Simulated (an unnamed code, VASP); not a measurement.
# One calculation of GaGe, two programs

The input POSCAR:

```
GaGe
1.0
    3.6684400653      0.0000000000      0.0000000000
    0.0000000000      3.6684400653      0.0000000000
    0.0000000000      0.0000000000      3.6684400653
Ga Ge
1 1
Direct
    0.0000000000      0.0000000000      0.0000000000
    0.5000000000      0.5000000000      0.5000000000
```

INCAR.step1

```
SYSTEM = GaGe
PREC = Accurate ; ENCUT = 600
ISMEAR = 0 ; SIGMA = 0.1
LREAL = .FALSE. ; LASPH = .TRUE.
NELM = 100 ; GGA = PE
ALGO = Normal ; EDIFF = 1E-4
LWAVE = .TRUE. ; LCHARG = .FALSE.
```

INCAR.step2

```
SYSTEM = GaGe
PREC = Accurate ; ENCUT = 600
EDIFF = 1E-7 ; ISMEAR = 0
SIGMA = 0.1 ; LREAL = .FALSE.
LASPH = .TRUE. ; NELM = 100
ALGO = Normal ; ISIF = 3
LWAVE = .FALSE. ; LCHARG = .FALSE.
METAGGA = R2SCAN ; LMIXTAU = .TRUE.
IBRION = 2 ; NSW = 90
EDIFFG = -0.04 ; ISTART = 1
```

KPOINTS

```
Automatic mesh
0
G
  6 6 6
  0 0 0
```

Input for the unnamed code:

```yaml
crystal:
  lattice:
    - [3.6684400653, 0.0, 0.0]
    - [0.0, 3.6684400653, 0.0]
    - [0.0, 0.0, 3.6684400653]
  atoms:
    - { symbol: Ga, position: [0.0, 0.0, 0.0] }
    - { symbol: Ge, position: [0.5, 0.5, 0.5] }
basis:
  ecutwfc: 500
kpoints:
  mp_grid: { grid: [6, 6, 6] }
hamiltonian:
  xc: r2scan
scf:
  occupations: { method: gaussian, width: 0.1 }
  lower_state_search: "off"
output:
  forces: true
  stress: true
  eigenvalues: true
relax:
  adjacent_minimum: "off"
  f_tol: 0.04
  max_steps: 70
  cell: { stress_tol: 0.4 }
```

Alike in both runs: task relaxation of cell and atoms; functional r2SCAN; k mesh 6 × 6 × 6; occupations gaussian, width 0.1 eV; no spin polarisation.

|  | VASP | unnamed code |
| --- | --- | --- |
| version | VASP 6.6.1 | unnamed code |
| potentials or method | VASP PAW PBE potentials, release 64 (Ga_d, Ge_d) | scalar-relativistic, plane waves, PAW |
| plane-wave cutoff (eV) | 600 | 500 |
| valence electrons in the cell | 27 | 27 |

The unnamed code gave:

```
gap on the k mesh at the Fermi level, each at its own relaxed structure (eV)  : none
relaxed volume (Å³/atom)                                                      : 18.44
relaxed length of the cell vector where the two differ most in proportion (Å) : 3.329
```

Q: Estimate VASP's values.

A: gap on the k mesh at the Fermi level, each at its own relaxed structure (eV): none; relaxed volume (Å³/atom): 18.37; relaxed length of the cell vector where the two differ most in proportion (Å): 3.324.

VASP's potentials were made for PBE, not for r2SCAN. A gap of «none» marks a metal or a gap that the smearing closes.

Noted on VASP's run: the volume moved by over 15 %; too few bands were computed for a metal, which touches its energy and stress.

How long it took:

- unnamed code: 9.1 s of wall time on 1 thread of an Intel Xeon 6975P-C (Granite Rapids), started by `dft run input.yaml --threads 1 --pin off --max-ram 2560MiB --backend cpu --events-out ev --progress --plain --runs-dir out`.

Each run was timed once on a host shared with other jobs, which can slow it. The unnamed code's time covers its whole relaxation, of 5 steps. The unnamed code was a development build. These times show the scale of the cost.
